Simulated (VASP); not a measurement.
# CoO in VASP: further runs

Runs on CoO. Level: r2SCAN. Tasks: single point, relaxation of cell and atoms.

Program: VASP 6.6.1. These are calculated values, not measurements. Logs are shortened: lines on timing, memory, paths and dates and some standing lists are left out, and cuts for length are marked.

## (1) The cell of the first run

It takes space group Fm-3m (No. 225, cubic). The conventional cell has a = 4.060 Å, b = 4.060 Å, c = 4.060 Å, α = 90.00°, β = 90.00°, γ = 90.00°. Within 2.7 Å of Co (site symmetry m-3m) lie 6 O at 2.03 Å. O (site symmetry m-3m) has 6 Co at 2.03 Å within 2.7 Å.

## (2) Single point, r2SCAN

The input, POSCAR:

```
CoO
1.0
    1.4354055585      0.8287317856      2.3440498282
   -1.4354055585      0.8287317856      2.3440498282
    0.0000000000     -1.6574635712      2.3440498282
Co O
1 1
Direct
    0.0000000000      0.0000000000      0.0000000000
    0.5000000000      0.5000000000      0.5000000000
```

The input, INCAR.step1:

```
PREC = Accurate
ENCUT = 520
ISMEAR = 0
SIGMA = 0.02
LREAL = F
LASPH = T
NELM = 60
NBANDS = 14
GGA = PE
ALGO = Normal
EDIFF = 1E-4
LWAVE = T
LCHARG = F
```

The input, INCAR.step2:

```
PREC = Accurate
ENCUT = 520
EDIFF = 1E-6
ISMEAR = 0
SIGMA = 0.02
LREAL = F
LASPH = T
NELM = 60
ALGO = Normal
ISIF = 2
LWAVE = F
LCHARG = F
METAGGA = R2SCAN
LMIXTAU = T
NBANDS = 14
ISTART = 1
```

The input, KPOINTS:

```
regular mesh
0
Gamma
  12 12 12
```

Potentials or basis: VASP PAW PBE potentials, release 64 (Co, O).

Run with:

```console
$ cat potpaw_PBE.64/Co/POTCAR potpaw_PBE.64/O/POTCAR > POTCAR
$ cp INCAR.step1 INCAR
$ mpirun -np 1 vasp_std > vasp.out
$ cp INCAR.step2 INCAR
$ mpirun -np 1 vasp_std > vasp.out
```

OUTCAR:

```text
PREC = Accurate
   ENCUT = 520
   EDIFF = 1E-6
   ISMEAR = 0
   LREAL = F
   LASPH = T
   NELM = 60
   ISIF = 2
   METAGGA = R2SCAN
   ISTART = 1

 ion  position               nearest neighbor table
   1  0.000  0.000  0.000-   2 2.03   2 2.03   2 2.03   2 2.03   2 2.03   2 2.03
   2  0.500  0.500  0.500-   1 2.03   1 2.03   1 2.03   1 2.03   1 2.03   1 2.03

  LATTYP: Found a trigonal (rhomboedric) cell.
 ALAT       =     2.8708457094
 COS(alpha) =     0.5000120495

  Lattice vectors:

 A1 = (   1.4354055585,   0.8287317856,   2.3440498282)
 A2 = (  -1.4354055585,   0.8287317856,   2.3440498282)
 A3 = (   0.0000000000,  -1.6574635712,   2.3440498282)

Analysis of symmetry for initial positions (statically):
=====================================================================
 Subroutine PRICEL returns:
 Original cell was already a primitive cell.

 Routine SETGRP: Setting up the symmetry group for a
 trigonal (rhombohedral) supercell.

 Subroutine GETGRP returns: Found 12 space group operations
 (whereof 12 operations were pure point group operations)
 out of a pool of 12 trial point group operations.

The static configuration has the point symmetry D_3d.

Analysis of symmetry for dynamics (positions and initial velocities):
=====================================================================
 Subroutine PRICEL returns:
 Original cell was already a primitive cell.

 Routine SETGRP: Setting up the symmetry group for a
 trigonal (rhombohedral) supercell.

 Subroutine GETGRP returns: Found 12 space group operations
 (whereof 12 operations were pure point group operations)
 out of a pool of 12 trial point group operations.

The dynamic configuration has the point symmetry D_3d.

 Subroutine INISYM returns: Found 12 space group operations
 (whereof 12 operations are pure point group operations),
 and found     1 'primitive' translations

----------------------------------------------------------------------------------------

                                     Primitive cell

  volume of cell :      16.7304

  direct lattice vectors                    reciprocal lattice vectors
     1.435405559  0.828731786  2.344049828     0.348333610  0.201110503  0.142204031
    -1.435405559  0.828731786  2.344049828    -0.348333610  0.201110503  0.142204031
     0.000000000 -1.657463571  2.344049828     0.000000000 -0.402221007  0.142204031

  length of vectors
     2.870845709  2.870845709  2.870845709     0.426618946  0.426618946  0.426618946

  position of ions in fractional coordinates (direct lattice)
     0.000000000  0.000000000  0.000000000
     0.500000000  0.500000000  0.500000000

  ion indices of the primitive-cell ions
   primitive index   ion index
                 1           1
                 2           2

----------------------------------------------------------------------------------------

 KPOINTS: regular mesh

Automatic generation of k-mesh.
 Grid dimensions read from file:
 generate k-points for:   12   12   12

 Generating k-lattice:

  Cartesian coordinates                     Fractional coordinates (reciprocal lattice)
     0.029027801  0.016759209  0.011850336     0.083333333 -0.000000000 -0.000000000
    -0.029027801  0.016759209  0.011850336    -0.000000000  0.083333333 -0.000000000
     0.000000000 -0.033518417  0.011850336    -0.000000000 -0.000000000  0.083333333

  Length of vectors
     0.035551579  0.035551579  0.035551579

  Shift w.r.t. Gamma in fractional coordinates (k-lattice)
     0.000000000  0.000000000  0.000000000

 Subroutine IBZKPT returns following result:
 ===========================================

 Found    189 irreducible k-points:

 Following reciprocal coordinates:
            Coordinates               Weight
  0.000000  0.000000  0.000000      1.000000
  0.083333 -0.000000  0.000000      6.000000
  0.083333  0.083333  0.083333      2.000000
  0.166667  0.000000  0.000000      6.000000
  0.166667  0.166667  0.166667      2.000000
  0.250000  0.000000  0.000000      6.000000
[... 16 lines left out ...]
  0.333333  0.250000  0.333333      6.000000
  0.416667  0.083333 -0.000000     12.000000
 [... further k-points ...]
   k-points           NKPTS =    189   k-points in BZ     NKDIM =    189   number of bands    NBANDS=     14
   number of dos      NEDOS =    301   number of ions     NIONS =      2
   total plane-waves  NPLWV =  13824
   dimension x,y,z NGX =    24 NGY =   24 NGZ =   24
   dimension x,y,z NGXF=    48 NGYF=   48 NGZF=   48
   ions per type =               1   1
   NGX,Y,Z   is equivalent  to a cutoff of  13.90, 13.90, 13.90 a.u.
   NGXF,Y,Z  is equivalent  to a cutoff of  27.80, 27.80, 27.80 a.u.
 SYSTEM =  unknown system
   PREC   = accura    normal or accurate (medium, high low for compatibility)
   ISTART =      1    job   : 0-new  1-cont  2-samecut
   ICHARG =      0    charge: 1-file 2-atom 10-const
   ISPIN  =      1    spin polarized calculation?
   LNONCOLLINEAR =      F non collinear calculations
   LSORBIT =      F    spin-orbit coupling
   LASPH  =      T    aspherical Exc in radial PAW
   ENCUT  =  520.0 eV  38.22 Ry    6.18 a.u.   5.34  5.34  5.34*2*pi/ulx,y,z
   NELM   =     60;   NELMIN=  2; NELMDL=  0     # of ELM steps
   EDIFF  = 0.1E-05   stopping-criterion for ELM
   LREAL  =      F    real-space projection
   EDIFFG = 0.1E-04   stopping-criterion for IOM
   NSW    =      0    number of steps for IOM
   IBRION =     -1    ionic relax: 0-MD 1-quasi-New 2-CG
   NFREE  =      0    steps in history (QN), initial steepest desc. (CG)
   ISIF   =      2    stress and relaxation
   ISYM   =      2    0-nonsym 1-usesym 2-fastsym
   POTIM  = 0.5000    time-step for ionic-motion
   TEBEG  =    0.0;   TEEND  =   0.0 temperature during run
   PSTRESS=    0.0 pullay stress
   NELECT =      15.0000    total number of electrons
   NUPDOWN=      -1.0000    fix difference up-down
   EMIN   =  10.00;   EMAX   =-10.00  energy-range for DOS
   EFERMI =   0.00;   METHOD = LEGACY
   ISMEAR =     0;   SIGMA  =   0.02  broadening in eV -4-tet -1-fermi 0-gaus
   EFERMI_NEDOS =   21; number of points for ismear=-14 and -15
   IALGO  =     38    algorithm
   IMIX   =      4    mixing-type and parameters
     AMIX     =   0.40;   BMIX     =  1.00
     AMIX_MAG =   1.60;   BMIX_MAG =  1.00
  volume/ion in A,a.u.               =       8.37        56.45
  Fermi-wavevector in a.u.,A,eV,Ry     =   1.578591  2.983105 33.905041  2.491950
  Thomas-Fermi vector in A             =   2.679099
   LORBIT       =      0    0 simple, 1 ext, 2 COOP (PROOUT), +10 PAW based schemes
   METAGGA = R2SCAN    functional components
   LHFCALC =     F    Hartree Fock is set to
   AEXX    =    0.0000 exact exchange contribution
   IVDW    =     0    specifies the selected vdW correction
   LEPSILON=     F    determine dielectric tensor
   LRPA    =     F    only Hartree local field effects (RPA)
 non-spin polarized calculation
 Gauss-broadening in eV      SIGMA  =   0.02
  energy-cutoff  :      520.00
  volume of cell :       16.73
 maximum number of plane-waves:       464
 NGX is ok and might be reduce to    24
   NGX = 11   NGY = 11   NGZ = 11

 number of electron      15.0000001 magnetization

 Free energy of the ion-electron system (eV)
  ---------------------------------------------------
  ext. energy  EPLUGINS =         0.00000000
  ---------------------------------------------------
  free energy    TOTEN  =       -20.37567763 eV

  energy without entropy =      -20.37540692  energy(sigma->0) =      -20.37554228

 E-fermi :  10.0896     XC(G=0): -14.0469

 val. band max:       10.0686851758   @ k =  -0.4167   0.4167   0.0000
 cond. band min:      10.1029855472   @ k =   0.4167   0.2500  -0.3333
 fundamental gap:      0.0343003713
 Fermi energy:        10.0895888625

 k-point     1 :       0.0000    0.0000    0.0000
  band No.  band energies     occupation
      1     -13.0165      2.00000
      2       5.6873      2.00000
      3       5.6874      2.00000
      4       5.6874      2.00000
      5       7.6289      2.00000
      6       7.6291      2.00000
      7       7.6291      2.00000
      8       8.8365      2.00000
      9       8.8365      2.00000
     10      12.4503      0.00000
     11      28.1811      0.00000
     12      30.2566      0.00000
     13      30.2570      0.00000
     14      30.2570      0.00000

 k-point     2 :       0.0833   -0.0000    0.0000
  band No.  band energies     occupation
      1     -12.9283      2.00000
      2       5.0908      2.00000
      3       5.3842      2.00000
      4       5.3843      2.00000
      5       7.7311      2.00000
      6       7.7313      2.00000
      7       7.8071      2.00000
      8       9.1514      2.00000
      9       9.1514      2.00000
     10      12.9069      0.00000
     11      26.9640      0.00000
     12      30.0992      0.00000
     13      30.0996      0.00000
     14      31.0595      0.00000

 k-point     3 :       0.0833    0.0833    0.0833
  band No.  band energies     occupation
      1     -12.9283      2.00000
      2       5.0907      2.00000
      3       5.3843      2.00000
      4       5.3843      2.00000
      5       7.7313      2.00000
      6       7.7313      2.00000
      7       7.8070      2.00000
      8       9.1514      2.00000
      9       9.1514      2.00000
     10      12.9069      0.00000
     11      26.9639      0.00000
     12      30.0996      0.00000
     13      30.0996      0.00000
     14      31.0593      0.00000
[... 324 lines left out ...]
 k-point    23 :       0.3333    0.2500    0.3333
  band No.  band energies     occupation
      1     -12.0109      2.00000
      2       1.6883      2.00000
      3       3.6597      2.00000
      4       3.9041      2.00000
      5       8.1032      2.00000
      6       8.5997      2.00000
      7       8.7645      2.00000
      8      10.7209      0.00000
      9      11.3407      0.00000
     10      16.0861      0.00000
     11      22.4631      0.00000
     12      26.3297      0.00000
     13      27.0749      0.00000
     14      32.6514      0.00000

 k-point    24 :       0.4167    0.0833   -0.0000
  band No.  band energies     occupation
      1     -11.6708      2.00000
      2       0.8356      2.00000
      3       3.2935      2.00000
      4       3.4987      2.00000
      5       8.4235      2.00000
      6       8.7597      2.00000
      7       9.0097      2.00000
      8      11.3960      0.00000
      9      11.7494      0.00000
     10      16.5268      0.00000
     11      21.7420      0.00000
     12      25.3420      0.00000
     13      26.1801      0.00000
     14      33.7517      0.00000

 [... further k-points ...]
[... 5 lines left out ...]
  --------------------------------------------------------------------------------------
  -------------------------------------------------------------------------------------
  Total        0.1055114      0.1055114      0.1055049      0.0000000      0.0000000      0.0000000
  in kB       10.1042328     10.1042328     10.1036110      0.0000000      0.0000000      0.0000000
  external PRESSURE =      10.1040256 kB  Pullay stress =       0.0000000 kB

 VOLUME and BASIS-vectors are now :
 -----------------------------------------------------------------------------
  energy-cutoff  :      520.00
  volume of cell :       16.73
      direct lattice vectors                 reciprocal lattice vectors
     1.435405559  0.828731786  2.344049828     0.348333610  0.201110503  0.142204031
    -1.435405559  0.828731786  2.344049828    -0.348333610  0.201110503  0.142204031
     0.000000000 -1.657463571  2.344049828     0.000000000 -0.402221007  0.142204031

 POSITION                                       TOTAL-FORCE (eV/Angst)
 -----------------------------------------------------------------------------------
      0.00000      0.00000      0.00000         0.000000      0.000000      0.000000
      0.00000      0.00000      3.51607         0.000000     -0.000000      0.000000
 -----------------------------------------------------------------------------------
    total drift:                               -0.000000      0.000000     -0.000000

  FREE ENERGIE OF THE ION-ELECTRON SYSTEM (eV)
  ---------------------------------------------------
  free  energy   TOTEN  =       -20.3756776291 eV

  energy  without entropy=      -20.3754069237  energy(sigma->0) =      -20.37554228
```

It took 88 s on 1 thread of Intel Xeon Platinum 8488C (Sapphire Rapids), shared host; peak memory 0.18 GiB.

What came out:

- Free energy: -20.3757 eV
- Pressure: 1.0 GPa
- Band gap on the k mesh: zero (an odd number of electrons rules out a gap without spin polarisation)

Levels at points of the mesh, in eV from the Fermi level:
```tsv
k point	band 3	band 4	band 5	band 6	band 7	band 8	band 9	band 10	band 11	band 12
(0.00, 0.00, 0.00)	-4.40	-4.40	-2.46	-2.46	-2.46	-1.25	-1.25	2.36	18.09	20.17
(0.50, 0.00, 0.00)	-6.87	-6.87	-1.31	-1.31	-0.92	1.96	1.96	5.98	11.59	15.36
(0.50, 0.50, 0.50)	-6.87	-6.87	-1.31	-1.31	-0.92	1.96	1.96	5.98	11.59	15.36
(0.50, 0.50, 0.00)	-5.77	-5.77	-3.74	-1.01	-1.01	-0.70	0.06	7.84	11.48	13.23
```

Caveat: the PAW data sets were made with another functional, which shifts forces and pressure a little; an odd number of electrons without spin polarisation forces a metal; a magnetic or distorted state may lie lower; the run has no spin polarisation; semilocal functionals often make such compounds metallic where correlation or magnetic order opens a gap, which also shifts bond lengths.

## (3) Relaxation of cell and atoms, r2SCAN

This run uses another cell than the first one, of 9.58 Å³/atom.

The input, POSCAR:

```
CoO
1.0
    1.5054695445      0.8691832468      2.4399269062
   -1.5054695445      0.8691832468      2.4399269062
    0.0000000000     -1.7383664936      2.4399269062
Co O
1 1
Direct
    0.0000000000      0.0000000000      0.0000000000
    0.5000000000      0.5000000000      0.5000000000
```

The input, INCAR.step1:

```
SYSTEM = CoO
ALGO = Normal
EDIFF = 1E-4
ENCUT = 600
GGA = PE
ISMEAR = 0
LASPH = .TRUE.
LCHARG = .FALSE.
LREAL = .FALSE.
LWAVE = .TRUE.
NELM = 100
PREC = Accurate
SIGMA = 0.02
```

The input, INCAR.step2:

```
SYSTEM = CoO
ALGO = Normal
EDIFF = 1E-6
EDIFFG = -0.01
ENCUT = 600
IBRION = 2
ISIF = 3
ISMEAR = 0
ISTART = 1
LASPH = .TRUE.
LCHARG = .FALSE.
LMIXTAU = .TRUE.
LREAL = .FALSE.
LWAVE = .FALSE.
METAGGA = R2SCAN
NELM = 100
NSW = 80
PREC = Accurate
SIGMA = 0.02
```

The input, KPOINTS:

```
k-points
0
G
  12 12 12
  0 0 0
```

Potentials or basis: VASP PAW PBE potentials, release 64 (Co, O).

Run with:

```console
$ cat potpaw_PBE.64/Co/POTCAR potpaw_PBE.64/O/POTCAR > POTCAR
$ cp INCAR.step1 INCAR
$ mpirun -np 1 vasp_std > vasp.out
$ cp INCAR.step2 INCAR
$ mpirun -np 1 vasp_std > vasp.out
```

It took 6.4 min on 1 thread of Intel Xeon Platinum 8488C (Sapphire Rapids), shared host; peak memory 0.2 GiB.

Results (log left out):

```
Free energy                           : -20.3888 eV
Relaxed volume                        : 8.39 Å³/atom
Relaxed cell                          : a = 2.874 Å, b = 2.874 Å, c = 2.874 Å, α = 60.00°, β = 60.00°, γ = 60.00°
Space group after relaxing (to 0.1 Å) : Fm-3m (No. 225)
Energy gained by relaxing             : 105.1 meV/atom
Ionic steps                           : 7
Pressure after relaxing               : -0.2 GPa
Band gap on the k mesh                : zero (an odd number of electrons rules out a gap without spin polarisation)
```

The path:
| step | energy change (eV) | largest force (eV/Å) | pressure (GPa) | volume (Å³) |
| --- | --- | --- | --- | --- |
| 1 | 0.0000 | 0.0000 | -24.87 | 19.16 |
| 2 | -0.0901 | 0.0000 | 28.88 | 15.32 |
| 3 | -0.2100 | 0.0000 | -0.35 | 16.80 |
| 4 | -0.2100 | 0.0000 | 0.24 | 16.75 |
| 5 | -0.2101 | 0.0000 | -0.08 | 16.78 |
| 6 | -0.2101 | 0.0000 | -0.39 | 16.80 |
| 7 | -0.2102 | 0.0000 | -0.16 | 16.78 |

Final structure:
```
CELL_PARAMETERS angstrom
1.43690 0.82959 2.34652
-1.43690 0.82959 2.34652
0.00000 -1.65919 2.34652
ATOMIC_POSITIONS crystal
Co 0.00000 0.00000 0.00000
O 0.50000 0.50000 0.50000
```

Levels at points of the mesh, in eV from the Fermi level:
```csv
k point,band 5,band 6,band 7,band 8,band 9,band 10
"(0.00, 0.00, 0.00)",-2.45,-2.45,-2.45,-1.24,-1.24,2.34
"(0.50, 0.00, 0.00)",-1.31,-1.31,-0.92,1.96,1.96,5.98
"(0.50, 0.50, 0.00)",-3.72,-1.01,-1.01,-0.69,0.06,7.82
"(0.50, 0.50, 0.50)",-1.31,-1.31,-0.92,1.96,1.96,5.98
```

Caveat: the PAW data sets were made with another functional, which shifts forces and pressure a little; an odd number of electrons without spin polarisation forces a metal; a magnetic or distorted state may lie lower; the run has no spin polarisation; semilocal functionals often make such compounds metallic where correlation or magnetic order opens a gap, which also shifts bond lengths. With open d or f shells a metallic result of r2SCAN can be an artefact of self-interaction; +U or a hybrid may open a gap.
